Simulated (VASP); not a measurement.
# W (Fm-3m) in VASP: single point with PBEsol

Aim: the single point of W with PBEsol.

All numbers are computed with VASP 6.6.1; they aren't measurements. Logs are shortened: lines on timing, memory, paths and dates and some standing lists are left out, and cuts for length are marked.

**1. The cell of the first run**

Symmetry: Fm-3m, No. 225, cubic system. The conventional cell has a = 3.999 Å, b = 3.999 Å, c = 3.999 Å, α = 90.00°, β = 90.00°, γ = 90.00°. Within 3.7 Å of W (site symmetry m-3m) lie 12 W at 2.83 Å.

This isn't the form of W at room conditions, which is bcc.

**2. Single point, PBEsol**

Contents of INCAR:

```
SYSTEM = W
PREC = Accurate
ENCUT = 500
EDIFF = 1E-6
ISMEAR = -1
SIGMA = 0.1
LREAL = .False.
LASPH = .True.
NELM = 120
ALGO = Normal
ISIF = 2
LWAVE = .False.
LCHARG = .False.
GGA = PS
NBANDS = 13
GGA_COMPAT = .False.
```

Contents of KPOINTS:

```
Automatic mesh
0
Gamma
  17 17 17
  0 0 0
```

Contents of POSCAR:

```
W
1.0
    0.0000000000      1.9995864709      1.9995864709
    1.9995864709      0.0000000000      1.9995864709
    1.9995864709      1.9995864709      0.0000000000
W
1
Direct
    0.0000000000      0.0000000000      0.0000000000
```

Potentials or basis: VASP PAW PBE potentials, release 64 (W_sv).

Run with:

```sh
> cat potpaw_PBE.64/W_sv/POTCAR > POTCAR
> mpirun -np 1 vasp_std > vasp.out
```

OUTCAR:

```text
SYSTEM = W
   PREC = Accurate
   ENCUT = 500
   EDIFF = 1E-6
   ISMEAR = -1
   LREAL = .False.
   LASPH = .True.
   NELM = 120
   ISIF = 2
   GGA = PS

 ion  position               nearest neighbor table
   1  0.000  0.000  0.000-

  LATTYP: Found a face centered cubic cell.
 ALAT       =     3.9991729418

  Lattice vectors:

 A1 = (   0.0000000000,   1.9995864709,   1.9995864709)
 A2 = (   1.9995864709,   0.0000000000,   1.9995864709)
 A3 = (   1.9995864709,   1.9995864709,   0.0000000000)

Analysis of symmetry for initial positions (statically):
=====================================================================
 Subroutine PRICEL returns:
 Original cell was already a primitive cell.

 Routine SETGRP: Setting up the symmetry group for a
 face centered cubic supercell.

 Subroutine GETGRP returns: Found 48 space group operations
 (whereof 48 operations were pure point group operations)
 out of a pool of 48 trial point group operations.

The static configuration has the point symmetry O_h .

Analysis of symmetry for dynamics (positions and initial velocities):
=====================================================================
 Subroutine PRICEL returns:
 Original cell was already a primitive cell.

 Routine SETGRP: Setting up the symmetry group for a
 face centered cubic supercell.

 Subroutine GETGRP returns: Found 48 space group operations
 (whereof 48 operations were pure point group operations)
 out of a pool of 48 trial point group operations.

The dynamic configuration has the point symmetry O_h .

 Subroutine INISYM returns: Found 48 space group operations
 (whereof 48 operations are pure point group operations),
 and found     1 'primitive' translations

----------------------------------------------------------------------------------------

                                     Primitive cell

  volume of cell :      15.9901

  direct lattice vectors                    reciprocal lattice vectors
     0.000000000  1.999586471  1.999586471    -0.250051702  0.250051702  0.250051702
     1.999586471  0.000000000  1.999586471     0.250051702 -0.250051702  0.250051702
     1.999586471  1.999586471  0.000000000     0.250051702  0.250051702 -0.250051702

  length of vectors
     2.827842306  2.827842306  2.827842306     0.433102252  0.433102252  0.433102252

  position of ions in fractional coordinates (direct lattice)
     0.000000000  0.000000000  0.000000000

  ion indices of the primitive-cell ions
   primitive index   ion index
                 1           1

----------------------------------------------------------------------------------------

 KPOINTS: Automatic mesh

Automatic generation of k-mesh.
 Grid dimensions read from file:
 generate k-points for:   17   17   17

 Generating k-lattice:

  Cartesian coordinates                     Fractional coordinates (reciprocal lattice)
    -0.014708924  0.014708924  0.014708924     0.058823529  0.000000000  0.000000000
     0.014708924 -0.014708924  0.014708924     0.000000000  0.058823529  0.000000000
     0.014708924  0.014708924 -0.014708924     0.000000000  0.000000000  0.058823529

  Length of vectors
     0.025476603  0.025476603  0.025476603

  Shift w.r.t. Gamma in fractional coordinates (k-lattice)
     0.000000000  0.000000000  0.000000000

 Subroutine IBZKPT returns following result:
 ===========================================

 Found    165 irreducible k-points:

 Following reciprocal coordinates:
            Coordinates               Weight
  0.000000  0.000000  0.000000      1.000000
  0.058824  0.000000  0.000000      8.000000
  0.117647  0.000000  0.000000      8.000000
  0.176471  0.000000  0.000000      8.000000
  0.235294  0.000000  0.000000      8.000000
  0.294118  0.000000  0.000000      8.000000
[... 16 lines left out ...]
 -0.176471  0.058824  0.000000     24.000000
 -0.117647  0.058824  0.000000     24.000000
 [... further k-points ...]
   k-points           NKPTS =    165   k-points in BZ     NKDIM =    165   number of bands    NBANDS=     13
   number of dos      NEDOS =    301   number of ions     NIONS =      1
   total plane-waves  NPLWV =  13824
   dimension x,y,z NGX =    24 NGY =   24 NGZ =   24
   dimension x,y,z NGXF=    48 NGYF=   48 NGZF=   48
   ions per type =               1
   NGX,Y,Z   is equivalent  to a cutoff of  14.11, 14.11, 14.11 a.u.
   NGXF,Y,Z  is equivalent  to a cutoff of  28.22, 28.22, 28.22 a.u.
 SYSTEM =  W
   PREC   = accura    normal or accurate (medium, high low for compatibility)
   ISTART =      0    job   : 0-new  1-cont  2-samecut
   ICHARG =      2    charge: 1-file 2-atom 10-const
   ISPIN  =      1    spin polarized calculation?
   LNONCOLLINEAR =      F non collinear calculations
   LSORBIT =      F    spin-orbit coupling
   LASPH  =      T    aspherical Exc in radial PAW
   ENCUT  =  500.0 eV  36.75 Ry    6.06 a.u.   5.16  5.16  5.16*2*pi/ulx,y,z
   NELM   =    120;   NELMIN=  2; NELMDL= -5     # of ELM steps
   EDIFF  = 0.1E-05   stopping-criterion for ELM
   LREAL  =      F    real-space projection
   EDIFFG = 0.1E-04   stopping-criterion for IOM
   NSW    =      0    number of steps for IOM
   IBRION =     -1    ionic relax: 0-MD 1-quasi-New 2-CG
   NFREE  =      0    steps in history (QN), initial steepest desc. (CG)
   ISIF   =      2    stress and relaxation
   ISYM   =      2    0-nonsym 1-usesym 2-fastsym
   POTIM  = 0.5000    time-step for ionic-motion
   TEBEG  =    0.0;   TEEND  =   0.0 temperature during run
   PSTRESS=    0.0 pullay stress
   NELECT =      14.0000    total number of electrons
   NUPDOWN=      -1.0000    fix difference up-down
   EMIN   =  10.00;   EMAX   =-10.00  energy-range for DOS
   EFERMI =   0.00;   METHOD = LEGACY
   ISMEAR =    -1;   SIGMA  =   0.10  broadening in eV -4-tet -1-fermi 0-gaus
   EFERMI_NEDOS =   21; number of points for ismear=-14 and -15
   IALGO  =     38    algorithm
   IMIX   =      4    mixing-type and parameters
     AMIX     =   0.40;   BMIX     =  1.00
     AMIX_MAG =   1.60;   BMIX_MAG =  1.00
  volume/ion in A,a.u.               =      15.99       107.91
  Fermi-wavevector in a.u.,A,eV,Ry     =   1.566152  2.959599 33.372819  2.452833
  Thomas-Fermi vector in A             =   2.668523
   LORBIT       =      0    0 simple, 1 ext, 2 COOP (PROOUT), +10 PAW based schemes
   GGA     = PS    functional components
   LHFCALC =     F    Hartree Fock is set to
   AEXX    =    0.0000 exact exchange contribution
   IVDW    =     0    specifies the selected vdW correction
   LEPSILON=     F    determine dielectric tensor
   LRPA    =     F    only Hartree local field effects (RPA)
 non-spin polarized calculation
  energy-cutoff  :      500.00
  volume of cell :       15.99
 maximum number of plane-waves:       419
 NGX is ok and might be reduce to    24

 number of electron      14.0000000 magnetization

 Free energy of the ion-electron system (eV)
  ---------------------------------------------------
  ext. energy  EPLUGINS =         0.00000000
  ---------------------------------------------------
  free energy    TOTEN  =       -13.32791963 eV

  energy without entropy =      -13.28695758  energy(sigma->0) =      -13.30743860

 E-fermi :  10.6830     XC(G=0): -13.7019

 val. band max:       10.6815858708   @ k =  -0.1765   0.0588   0.0000
 cond. band min:      10.6995894932   @ k =   0.2353   0.0588   0.0000
 fundamental gap:      0.0180036224
 Fermi energy:        10.6829659800

 k-point     1 :       0.0000    0.0000    0.0000
  band No.  band energies     occupation
      1     -62.9019      2.00000
      2     -26.4936      2.00000
      3     -26.4936      2.00000
      4     -26.4936      2.00000
      5       1.5360      2.00000
      6      10.0837      1.99502
      7      10.0837      1.99502
      8      10.0837      1.99502
      9      13.3184      0.00000
     10      13.3184      0.00000
     11      23.5377      0.00000
     12      28.8466      0.00000
     13      28.8466      0.00000

 k-point     2 :       0.0588    0.0000    0.0000
  band No.  band energies     occupation
      1     -62.8979      2.00000
      2     -26.5393      2.00000
      3     -26.4993      2.00000
      4     -26.4993      2.00000
      5       1.6937      2.00000
      6       9.9605      1.99854
      7      10.1579      1.98957
      8      10.1579      1.98957
      9      13.2484      0.00000
     10      13.2484      0.00000
     11      23.8562      0.00000
     12      28.1607      0.00000
     13      29.1434      0.00000

 k-point     3 :       0.1176    0.0000    0.0000
  band No.  band energies     occupation
      1     -62.8863      2.00000
      2     -26.6688      2.00000
      3     -26.5158      2.00000
      4     -26.5158      2.00000
      5       2.1466      2.00000
      6       9.6494      1.99994
      7      10.3472      1.93272
      8      10.3472      1.93272
      9      13.0971      0.00000
     10      13.0971      0.00000
     11      24.6905      0.00000
     12      26.9279      0.00000
     13      29.9996      0.00000
[... 305 lines left out ...]
 k-point    23 :      -0.1765    0.0588    0.0000
  band No.  band energies     occupation
      1     -62.8590      2.00000
      2     -26.9449      2.00000
      3     -26.5931      2.00000
      4     -26.5376      2.00000
      5       3.2175      2.00000
      6       9.0847      2.00000
      7      10.5723      1.50306
      8      10.6816      1.00690
      9      12.5727      0.00000
     10      13.5630      0.00000
     11      25.0205      0.00000
     12      27.0083      0.00000
     13      30.9785      0.00000

 k-point    24 :      -0.1176    0.0588    0.0000
  band No.  band energies     occupation
      1     -62.8778      2.00000
      2     -26.7463      2.00000
      3     -26.5582      2.00000
      4     -26.5145      2.00000
      5       2.4847      2.00000
      6       9.4099      1.99999
      7      10.4877      1.75137
      8      10.4960      1.73288
      9      12.6830      0.00000
     10      13.3556      0.00000
     11      25.2719      0.00000
     12      26.5868      0.00000
     13      29.8164      0.00000

 [... further k-points ...]

------------------------ aborting loop because EDIFF is reached ----------------------------------------

  FORCE on cell =-STRESS in cart. coord.  units (eV):
  Direction    XX          YY          ZZ          XY          YZ          ZX
  --------------------------------------------------------------------------------------
  -------------------------------------------------------------------------------------
  Total        0.0656456      0.0656456      0.0656456     -0.0000000     -0.0000000      0.0000000
  in kB        6.5775702      6.5775702      6.5775702     -0.0000000     -0.0000000      0.0000000
  external PRESSURE =       6.5775702 kB  Pullay stress =       0.0000000 kB

 VOLUME and BASIS-vectors are now :
 -----------------------------------------------------------------------------
  energy-cutoff  :      500.00
  volume of cell :       15.99
      direct lattice vectors                 reciprocal lattice vectors
     0.000000000  1.999586471  1.999586471    -0.250051702  0.250051702  0.250051702
     1.999586471  0.000000000  1.999586471     0.250051702 -0.250051702  0.250051702
     1.999586471  1.999586471  0.000000000     0.250051702  0.250051702 -0.250051702

 POSITION                                       TOTAL-FORCE (eV/Angst)
 -----------------------------------------------------------------------------------
      0.00000      0.00000      0.00000         0.000000      0.000000      0.000000
 -----------------------------------------------------------------------------------
    total drift:                               -0.000000      0.000000     -0.000000

  FREE ENERGIE OF THE ION-ELECTRON SYSTEM (eV)
  ---------------------------------------------------
  free  energy   TOTEN  =       -13.3279196282 eV

  energy  without entropy=      -13.2869575775  energy(sigma->0) =      -13.30743860
```

Wall time 20 s (1 thread of Intel Xeon 8481C, shared host); peak memory 0.16 GiB.

Results:

- Free energy: -13.3279 eV
- Pressure: 0.7 GPa
- Band gap on the k mesh: zero (bands 7 and 8 overlap by 3.64 eV)

Caveat: the PAW data sets were made with another functional, which shifts forces and pressure a little; spin-orbit coupling is left out, which moves the levels of the heavy elements.
